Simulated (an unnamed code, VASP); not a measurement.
## In4Sb3As in VASP and in the unnamed code

The input INCAR:

```
SYSTEM = In4Sb3As
PREC = Accurate
ENCUT = 520
EDIFF = 1E-6
ISMEAR = 0
SIGMA = 0.1
LREAL = .FALSE.
LASPH = .TRUE.
NELM = 60
ALGO = Normal
ISIF = 2
LWAVE = .FALSE.
LCHARG = .FALSE.
GGA = PE
NBANDS = 46
```

File KPOINTS:

```
regular mesh
0
G
  4 4 4
  0 0 0
```

The input POSCAR:

```
In4Sb3As
1.0
    6.5261802000      0.0000000000      0.0000000000
    0.0000000000      6.5261802000      0.0000000000
    0.0000000000      0.0000000000      6.5261802000
In Sb As
4 3 1
Direct
    0.2416650000      0.7583350000      0.2416650000
    0.2416650000      0.2416650000      0.7583350000
    0.7583350000      0.7583350000      0.7583350000
    0.7583350000      0.2416650000      0.2416650000
    0.0000000000      0.5000000000      0.5000000000
    0.5000000000      0.5000000000      0.0000000000
    0.5000000000      0.0000000000      0.5000000000
    0.0000000000      0.0000000000      0.0000000000
```

Input for the unnamed code:

```yaml
crystal:
  lattice:
    - [6.5261802, 0.0, 0.0]
    - [0.0, 6.5261802, 0.0]
    - [0.0, 0.0, 6.5261802]
  atoms:
    - { symbol: In, position: [0.241665, 0.758335, 0.241665] }
    - { symbol: In, position: [0.241665, 0.241665, 0.758335] }
    - { symbol: In, position: [0.758335, 0.758335, 0.758335] }
    - { symbol: In, position: [0.758335, 0.241665, 0.241665] }
    - { symbol: Sb, position: [0.0, 0.5, 0.5] }
    - { symbol: Sb, position: [0.5, 0.5, 0.0] }
    - { symbol: Sb, position: [0.5, 0.0, 0.5] }
    - { symbol: As, position: [0.0, 0.0, 0.0] }
basis:
  ecutwfc: 420
kpoints:
  mp_grid: { grid: [4, 4, 4] }
hamiltonian:
  xc: pbe
scf:
  occupations: { method: gaussian, width: 0.1 }
  lower_state_search: "off"
output:
  forces: true
  stress: true
  eigenvalues: true
```

Alike in both runs: task single point; functional PBE; k mesh 4 × 4 × 4; occupations gaussian, width 0.1 eV; no spin polarisation.

```csv
,VASP,unnamed code
version,VASP 6.6.1,unnamed code
potentials or method,"VASP PAW PBE potentials, release 64 (In_d, Sb, As)","scalar-relativistic, plane waves, PAW"
plane-wave cutoff (eV),520,420
valence electrons in the cell,72,112
```

VASP gave:

```
gap on the k mesh at the Fermi level (eV) : none
pressure (GPa)                            : 0.0
rms of the force components (eV/Å)        : 0.004
```

Problem. Estimate the unnamed code's values.

Solution. gap on the k mesh at the Fermi level (eV): none; pressure (GPa): 0.0; rms of the force components (eV/Å): 0.006.

Atom by atom the forces differ by 0.002 eV/Å (rms over components). A gap of «none» marks a metal or a gap that the smearing closes. VASP's potentials hold 72 valence electrons a cell and the unnamed code's 112, so a difference there can come from the potentials and not from the codes.

Spin-orbit coupling is off throughout.

How long it took:

|  | VASP | unnamed code |
| --- | --- | --- |
| wall time | not given | 3.3 s |
| run on | 1 core | 4 threads |
| processor | Intel Xeon 6975P-C (Granite Rapids) | Intel Xeon 6975P-C (Granite Rapids) |
| launch command | `mpirun -np 1 vasp_std > vasp.out` | `dft run input.yaml --threads 4 --pin off --max-ram 8192MiB --backend cpu --events-out ev --progress --plain --runs-dir out` |

Each run was timed once on a host shared with other jobs, which can slow it. A run may also have computed things that aren't shown. The unnamed code was a development build.
